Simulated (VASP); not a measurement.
# SiO2 (P4_12_12) in VASP: a series of runs

Runs on SiO2. Level: PBE. Tasks: single point.

Everything below comes from runs of VASP 6.6.1. Logs are shortened: lines on timing, memory, paths and dates and some standing lists are left out, and cuts for length are marked.

## Step 1: The cell of the first run

Symmetry: P4_12_12, No. 92, tetragonal system. Conventional cell: a = 4.973 Å, b = 4.973 Å, c = 7.133 Å, α = 90.00°, β = 90.00°, γ = 90.00°. Si (site symmetry 2) has 4 O at 1.63 Å within 2.2 Å. Within 2.2 Å of O (site symmetry 1) lie 2 Si at 1.63 Å.

## Step 2: Single point, PBE (z stretched by +3 %, then relaxed in part)

INCAR

```
PREC = Accurate ; ENCUT = 600
EDIFF = 1E-6 ; ISMEAR = -1
SIGMA = 0.02 ; LREAL = False
LASPH = True ; NELM = 120
ALGO = Normal ; ISIF = 2
LWAVE = False ; LCHARG = True
GGA = PE ; LELF = True
LVHAR = True ; NBANDS = 44
GGA_COMPAT = False
```

KPOINTS

```
Automatic mesh
0
Gamma
  6 6 5
```

POSCAR

```
SiO2
1.0
    4.9727000000      0.0000000000      0.0000000000
    0.0000000000      4.9727000000      0.0000000000
    0.0000000000      0.0000000000      7.1334710000
Si O
4 8
Direct
    0.3009591499      0.3009591499      0.0000000000
    0.1990408501      0.8009591499      0.2500000000
    0.6990408501      0.6990408501      0.5000000000
    0.8009591499      0.1990408501      0.7500000000
    0.2388732522      0.1091581884      0.1793901352
    0.3908418116      0.7388732522      0.4293901352
    0.7611267478      0.8908418116      0.6793901352
    0.6091581884      0.2611267478      0.9293901352
    0.7388732522      0.3908418116      0.5706098648
    0.8908418116      0.7611267478      0.3206098648
    0.2611267478      0.6091581884      0.0706098648
    0.1091581884      0.2388732522      0.8206098648
```

Potentials or basis: VASP PAW PBE potentials, release 64 (Si, O).

Started as:

```console
$ cat potpaw_PBE.64/Si/POTCAR potpaw_PBE.64/O/POTCAR > POTCAR
$ mpirun -np 1 vasp_std > vasp.out
```

OUTCAR:

```text
PREC = Accurate
   ENCUT = 600
   EDIFF = 1E-6
   ISMEAR = -1
   LREAL = False
   LASPH = True
   NELM = 120
   ISIF = 2
   GGA = PE

 ion  position               nearest neighbor table
   1  0.301  0.301  0.000-   8 1.63  11 1.63   5 1.63  12 1.63   2 3.10   4 3.10   2 3.10   4 3.10

   2  0.199  0.801  0.250-   5 1.63  10 1.63   6 1.63  11 1.63   1 3.10   3 3.10   1 3.10   3 3.10

   3  0.699  0.699  0.500-   6 1.63   9 1.63   7 1.63  10 1.63   2 3.10   4 3.10   4 3.10   2 3.10

   4  0.801  0.199  0.750-   7 1.63  12 1.63   9 1.63   8 1.63   1 3.10   3 3.10   3 3.10   1 3.10

   5  0.239  0.109  0.179-   2 1.63   1 1.63
   6  0.391  0.739  0.429-   3 1.63   2 1.63
   7  0.761  0.891  0.679-   4 1.63   3 1.63
   8  0.609  0.261  0.929-   1 1.63   4 1.63
   9  0.739  0.391  0.571-   3 1.63   4 1.63
  10  0.891  0.761  0.321-   2 1.63   3 1.63
  11  0.261  0.609  0.071-   1 1.63   2 1.63
  12  0.109  0.239  0.821-   4 1.63   1 1.63

  LATTYP: Found a simple tetragonal cell.
 ALAT       =     4.9727000000
 C/A-ratio  =     1.4345267159

  Lattice vectors:

 A1 = (   4.9727000000,   0.0000000000,   0.0000000000)
 A2 = (   0.0000000000,   4.9727000000,   0.0000000000)
 A3 = (   0.0000000000,   0.0000000000,   7.1334710000)

Analysis of symmetry for initial positions (statically):
=====================================================================
 Subroutine PRICEL returns:
 Original cell was already a primitive cell.

 Routine SETGRP: Setting up the symmetry group for a
 simple tetragonal supercell.

 Subroutine GETGRP returns: Found  8 space group operations
 (whereof  2 operations were pure point group operations)
 out of a pool of 16 trial point group operations.

The static configuration has the point symmetry C_2 .
 The point group associated with its full space group is D_4 .

Analysis of symmetry for dynamics (positions and initial velocities):
=====================================================================
 Subroutine PRICEL returns:
 Original cell was already a primitive cell.

 Routine SETGRP: Setting up the symmetry group for a
 simple tetragonal supercell.

 Subroutine GETGRP returns: Found  8 space group operations
 (whereof  2 operations were pure point group operations)
 out of a pool of 16 trial point group operations.

The dynamic configuration has the point symmetry C_2 .
 The point group associated with its full space group is D_4 .

 Subroutine INISYM returns: Found  8 space group operations
 (whereof  2 operations are pure point group operations),
 and found     1 'primitive' translations

----------------------------------------------------------------------------------------

                                     Primitive cell

  volume of cell :     176.3947

  direct lattice vectors                    reciprocal lattice vectors
     4.972700000  0.000000000  0.000000000     0.201097995  0.000000000  0.000000000
     0.000000000  4.972700000  0.000000000     0.000000000  0.201097995  0.000000000
     0.000000000  0.000000000  7.133471000     0.000000000  0.000000000  0.140184210

  length of vectors
     4.972700000  4.972700000  7.133471000     0.201097995  0.201097995  0.140184210

  position of ions in fractional coordinates (direct lattice)
     0.300959150  0.300959150  0.000000000
     0.199040850  0.800959150  0.250000000
     0.699040850  0.699040850  0.500000000
     0.800959150  0.199040850  0.750000000
     0.238873252  0.109158188  0.179390135
     0.390841812  0.738873252  0.429390135
     0.761126748  0.890841812  0.679390135
     0.609158188  0.261126748  0.929390135
     0.738873252  0.390841812  0.570609865
     0.890841812  0.761126748  0.320609865
     0.261126748  0.609158188  0.070609865
     0.109158188  0.238873252  0.820609865

  ion indices of the primitive-cell ions
   primitive index   ion index
                 1           1
                 2           2
                 3           3
                 4           4
                 5           5
                 6           6
                 7           7
                 8           8
                 9           9
                10          10
                11          11
                12          12

----------------------------------------------------------------------------------------

 KPOINTS: Automatic mesh

Automatic generation of k-mesh.
 Grid dimensions read from file:
 generate k-points for:    6    6    5

 Generating k-lattice:

  Cartesian coordinates                     Fractional coordinates (reciprocal lattice)
     0.033516333  0.000000000  0.000000000     0.166666667  0.000000000  0.000000000
     0.000000000  0.033516333  0.000000000     0.000000000  0.166666667  0.000000000
     0.000000000  0.000000000  0.028036842     0.000000000  0.000000000  0.200000000

  Length of vectors
     0.033516333  0.033516333  0.028036842

  Shift w.r.t. Gamma in fractional coordinates (k-lattice)
     0.000000000  0.000000000  0.000000000

 Subroutine IBZKPT returns following result:
 ===========================================

 Found     30 irreducible k-points:

 Following reciprocal coordinates:
            Coordinates               Weight
  0.000000  0.000000  0.000000      1.000000
  0.166667  0.000000  0.000000      4.000000
  0.333333  0.000000  0.000000      4.000000
  0.500000  0.000000  0.000000      2.000000
  0.166667  0.166667  0.000000      4.000000
  0.333333  0.166667  0.000000      8.000000
[... 16 lines left out ...]
  0.333333  0.000000  0.400000      8.000000
  0.500000  0.000000  0.400000      4.000000
 [... further k-points ...]
   k-points           NKPTS =     30   k-points in BZ     NKDIM =     30   number of bands    NBANDS=     44
   number of dos      NEDOS =    301   number of ions     NIONS =     12
   total plane-waves  NPLWV =  96000
   dimension x,y,z NGX =    40 NGY =   40 NGZ =   60
   dimension x,y,z NGXF=    80 NGYF=   80 NGZF=  120
   ions per type =               4   8
   NGX,Y,Z   is equivalent  to a cutoff of  13.37, 13.37, 13.98 a.u.
   NGXF,Y,Z  is equivalent  to a cutoff of  26.75, 26.75, 27.97 a.u.
 SYSTEM =  unknown system
   PREC   = accura    normal or accurate (medium, high low for compatibility)
   ISTART =      0    job   : 0-new  1-cont  2-samecut
   ICHARG =      2    charge: 1-file 2-atom 10-const
   ISPIN  =      1    spin polarized calculation?
   LNONCOLLINEAR =      F non collinear calculations
   LSORBIT =      F    spin-orbit coupling
   LASPH  =      T    aspherical Exc in radial PAW
   ENCUT  =  600.0 eV  44.10 Ry    6.64 a.u.   9.93  9.93 14.25*2*pi/ulx,y,z
   NELM   =    120;   NELMIN=  2; NELMDL= -5     # of ELM steps
   EDIFF  = 0.1E-05   stopping-criterion for ELM
   LREAL  =      F    real-space projection
   EDIFFG = 0.1E-04   stopping-criterion for IOM
   NSW    =      0    number of steps for IOM
   IBRION =     -1    ionic relax: 0-MD 1-quasi-New 2-CG
   NFREE  =      0    steps in history (QN), initial steepest desc. (CG)
   ISIF   =      2    stress and relaxation
   ISYM   =      2    0-nonsym 1-usesym 2-fastsym
   POTIM  = 0.5000    time-step for ionic-motion
   TEBEG  =    0.0;   TEEND  =   0.0 temperature during run
   PSTRESS=    0.0 pullay stress
   NELECT =      64.0000    total number of electrons
   NUPDOWN=      -1.0000    fix difference up-down
   EMIN   =  10.00;   EMAX   =-10.00  energy-range for DOS
   EFERMI =   0.00;   METHOD = LEGACY
   ISMEAR =    -1;   SIGMA  =   0.02  broadening in eV -4-tet -1-fermi 0-gaus
   EFERMI_NEDOS =   21; number of points for ismear=-14 and -15
   IALGO  =     38    algorithm
   IMIX   =      4    mixing-type and parameters
     AMIX     =   0.40;   BMIX     =  1.00
     AMIX_MAG =   1.60;   BMIX_MAG =  1.00
  volume/ion in A,a.u.               =      14.70        99.20
  Fermi-wavevector in a.u.,A,eV,Ry     =   1.167633  2.206506 18.549731  1.363367
  Thomas-Fermi vector in A             =   2.304130
   LORBIT       =      0    0 simple, 1 ext, 2 COOP (PROOUT), +10 PAW based schemes
   GGA     = PE    functional components
   LHFCALC =     F    Hartree Fock is set to
   AEXX    =    0.0000 exact exchange contribution
   IVDW    =     0    specifies the selected vdW correction
   LEPSILON=     F    determine dielectric tensor
   LRPA    =     F    only Hartree local field effects (RPA)
 non-spin polarized calculation
  energy-cutoff  :      600.00
  volume of cell :      176.39
 maximum number of plane-waves:      5904
 NGX is ok and might be reduce to    40

 number of electron      63.9999984 magnetization

 Free energy of the ion-electron system (eV)
  ---------------------------------------------------
  ext. energy  EPLUGINS =         0.00000000
  ---------------------------------------------------
  free energy    TOTEN  =       -94.93527050 eV

  energy without entropy =      -94.93527050  energy(sigma->0) =      -94.93527050

 E-fermi :   0.3961     XC(G=0):  -8.3197

 val. band max:       -0.0781073245   @ k =   0.0000   0.0000   0.0000
 cond. band min:       5.5241961517   @ k =   0.0000   0.0000   0.0000
 fundamental gap:      5.6023034761
 Fermi energy:         0.3961082753

 k-point     1 :       0.0000    0.0000    0.0000
  band No.  band energies     occupation
      1     -19.3857      2.00000
      2     -18.5299      2.00000
      3     -18.5299      2.00000
      4     -17.4322      2.00000
      5     -17.3072      2.00000
      6     -17.3025      2.00000
[... 36 lines left out ...]
     43      11.0556      0.00000
     44      11.5453      0.00000

 k-point     2 :       0.1667    0.0000    0.0000
  band No.  band energies     occupation
      1     -19.3287      2.00000
      2     -18.5821      2.00000
      3     -18.4607      2.00000
      4     -17.4332      2.00000
      5     -17.3979      2.00000
      6     -17.3298      2.00000
[... 36 lines left out ...]
     43      11.0487      0.00000
     44      11.4831      0.00000

 k-point     3 :       0.3333    0.0000    0.0000
  band No.  band energies     occupation
      1     -19.1705      2.00000
      2     -18.7334      2.00000
      3     -18.2639      2.00000
      4     -17.6553      2.00000
      5     -17.4325      2.00000
      6     -17.3820      2.00000
[... 36 lines left out ...]
     43      10.8573      0.00000
     44      11.1956      0.00000

 k-point     4 :       0.5000    0.0000    0.0000
  band No.  band energies     occupation
      1     -18.9511      2.00000
      2     -18.9511      2.00000
      3     -17.9744      2.00000
      4     -17.9744      2.00000
      5     -17.4192      2.00000
      6     -17.4192      2.00000
[... 882 lines left out ...]
     43      11.0559      0.00000
     44      11.1937      0.00000

 k-point    23 :       0.3333    0.0000    0.4000
  band No.  band energies     occupation
      1     -19.0631      2.00000
      2     -18.9423      2.00000
      3     -18.0138      2.00000
      4     -17.8460      2.00000
      5     -17.3919      2.00000
      6     -17.3819      2.00000
[... 36 lines left out ...]
     43      11.1016      0.00000
     44      11.3633      0.00000

 k-point    24 :       0.5000    0.0000    0.4000
  band No.  band energies     occupation
      1     -18.9468      2.00000
      2     -18.9468      2.00000
      3     -17.9902      2.00000
      4     -17.9902      2.00000
      5     -17.4072      2.00000
      6     -17.4072      2.00000
[... 36 lines left out ...]
     43      11.2410      0.00000
     44      11.2414      0.00000

 [... further k-points ...]
[... 5 lines left out ...]
  --------------------------------------------------------------------------------------
  -------------------------------------------------------------------------------------
  Total        1.3283642      1.3283642     -0.7169529      0.0000000      0.0000000      0.0000000
  in kB       12.0654171     12.0654171     -6.5120211      0.0000000      0.0000000      0.0000000
  external PRESSURE =       5.8729377 kB  Pullay stress =       0.0000000 kB

 VOLUME and BASIS-vectors are now :
 -----------------------------------------------------------------------------
  energy-cutoff  :      600.00
  volume of cell :      176.39
      direct lattice vectors                 reciprocal lattice vectors
     4.972700000  0.000000000  0.000000000     0.201097995  0.000000000  0.000000000
     0.000000000  4.972700000  0.000000000     0.000000000  0.201097995  0.000000000
     0.000000000  0.000000000  7.133471000     0.000000000  0.000000000  0.140184210

 POSITION                                       TOTAL-FORCE (eV/Angst)
 -----------------------------------------------------------------------------------
      1.49658      1.49658      0.00000         0.021215      0.021215      0.000000
      0.98977      3.98293      1.78337        -0.021215      0.021215      0.000000
      3.47612      3.47612      3.56674        -0.021215     -0.021215      0.000000
      3.98293      0.98977      5.35010         0.021215     -0.021215      0.000000
      1.18785      0.54281      1.27967        -0.004271     -0.020306      0.003254
      1.94354      3.67420      3.06304         0.020306     -0.004271      0.003254
      3.78485      4.42989      4.84641         0.004271      0.020306      0.003254
      3.02916      1.29850      6.62978        -0.020306      0.004271      0.003254
      3.67420      1.94354      4.07043        -0.004271      0.020306     -0.003254
      4.42989      3.78485      2.28706         0.020306      0.004271     -0.003254
      1.29850      3.02916      0.50369         0.004271     -0.020306     -0.003254
      0.54281      1.18785      5.85380        -0.020306     -0.004271     -0.003254
 -----------------------------------------------------------------------------------
    total drift:                               -0.000000      0.000000      0.000000

  FREE ENERGIE OF THE ION-ELECTRON SYSTEM (eV)
  ---------------------------------------------------
  free  energy   TOTEN  =       -94.9352705022 eV

  energy  without entropy=      -94.9352705022  energy(sigma->0) =      -94.93527050
```

It took 5.2 min on 1 thread of Oxide Virtual Turin-like, shared host; peak memory 0.37 GiB.

What came out:

```yaml
Free_energy: -94.9353 eV
Pressure: 0.6 GPa
Largest_force: 0.030 eV/Å
Band_gap_on_the_k_mesh: 5.60 eV
```

Forces on the atoms (eV/Å):
```
Si   0.021  0.021  0.000
Si  -0.021  0.021  0.000
Si  -0.021 -0.021  0.000
Si   0.021 -0.021  0.000
O   -0.004 -0.020  0.003
O    0.020 -0.004  0.003
O    0.004  0.020  0.003
O   -0.020  0.004  0.003
O   -0.004  0.020 -0.003
O    0.020  0.004 -0.003
O    0.004 -0.020 -0.003
O   -0.020 -0.004 -0.003
```

Levels at points of the mesh, in eV from the valence-band top:
| k point | band 28 | band 29 | band 30 | band 31 | band 32 | band 33 | band 34 | band 35 | band 36 | band 37 |
| --- | --- | --- | --- | --- | --- | --- | --- | --- | --- | --- |
| (0.00, 0.00, 0.00) | -1.13 | -0.57 | -0.27 | -0.27 | 0.00 | 5.60 | 8.71 | 8.71 | 9.06 | 9.06 |
| (0.50, 0.00, 0.00) | -0.98 | -0.62 | -0.62 | -0.43 | -0.43 | 7.63 | 7.63 | 9.21 | 9.21 | 9.66 |
| (0.50, 0.50, 0.00) | -1.25 | -0.58 | -0.58 | -0.53 | -0.53 | 8.62 | 8.62 | 8.68 | 8.68 | 9.79 |

Caveat: the cell differs from its parent crystal (z stretched by +3 %, then relaxed in part). A k mesh can miss the band edges.

## Step 3: Single point, PBE (14.84 Å³/atom)

This run uses another cell than the first one, of 14.84 Å³/atom.

INCAR

```
PREC = Accurate
ENCUT = 600
EDIFF = 1E-6
ISMEAR = -1
SIGMA = 0.02
LREAL = F
LASPH = T
NELM = 120
ALGO = Normal
ISIF = 2
LWAVE = F
LCHARG = F
GGA = PE
NBANDS = 44
GGA_COMPAT = F
```

KPOINTS

```
regular mesh
0
Gamma
  6 6 5
```

POSCAR

```
SiO2
1.0
    5.0381377674      0.0000000000      0.0000000000
    0.0000000000      5.0381377674      0.0000000000
    0.0000000000      0.0000000000      7.0168380830
Si O
4 8
Direct
    0.2989876326      0.2989876326      0.0000000000
    0.2010123674      0.7989876326      0.2500000000
    0.7010123674      0.7010123674      0.5000000000
    0.7989876326      0.2010123674      0.7500000000
    0.2393406291      0.1037981709      0.1793802840
    0.3962018291      0.7393406291      0.4293802840
    0.7606593709      0.8962018291      0.6793802840
    0.6037981709      0.2606593709      0.9293802840
    0.7393406291      0.3962018291      0.5706197160
    0.8962018291      0.7606593709      0.3206197160
    0.2606593709      0.6037981709      0.0706197160
    0.1037981709      0.2393406291      0.8206197160
```

Potentials or basis: VASP PAW PBE potentials, release 64 (Si, O).

Started as:

```console
$ cat potpaw_PBE.64/Si/POTCAR potpaw_PBE.64/O/POTCAR > POTCAR
$ mpirun -np 1 vasp_std > vasp.out
```

Run time: 4 min. Hardware: 1 thread of Oxide Virtual Turin-like, shared host; peak memory 0.36 GiB.

It converged, with:

* Free energy: -94.9662 eV
* Pressure: 0.4 GPa
* Largest force: 0.019 eV/Å
* Band gap on the k mesh: 5.56 eV

Forces on the atoms (eV/Å):
```
Si   0.014  0.014  0.000
Si  -0.014  0.014  0.000
Si  -0.014 -0.014  0.000
Si   0.014 -0.014  0.000
O   -0.002 -0.001 -0.013
O    0.001 -0.002 -0.013
O    0.002  0.001 -0.013
O   -0.001  0.002 -0.013
O   -0.002  0.001  0.013
O    0.001  0.002  0.013
O    0.002 -0.001  0.013
O   -0.001 -0.002  0.013
```

Stress tensor (GPa, compression positive):
```
0.40 0.00 0.00
0.00 0.40 0.00
0.00 0.00 0.28
```

Levels at points of the mesh, in eV from the valence-band top:
| k point | band 30 | band 31 | band 32 | band 33 | band 34 | band 35 |
| --- | --- | --- | --- | --- | --- | --- |
| (0.00, 0.00, 0.00) | -0.29 | -0.29 | 0.00 | 5.56 | 8.72 | 8.72 |
| (0.50, 0.00, 0.00) | -0.63 | -0.48 | -0.48 | 7.56 | 7.56 | 9.16 |
| (0.50, 0.50, 0.00) | -0.58 | -0.54 | -0.54 | 8.56 | 8.56 | 8.64 |

A k mesh can miss the band edges.

(Continued in part 2 of 2.)
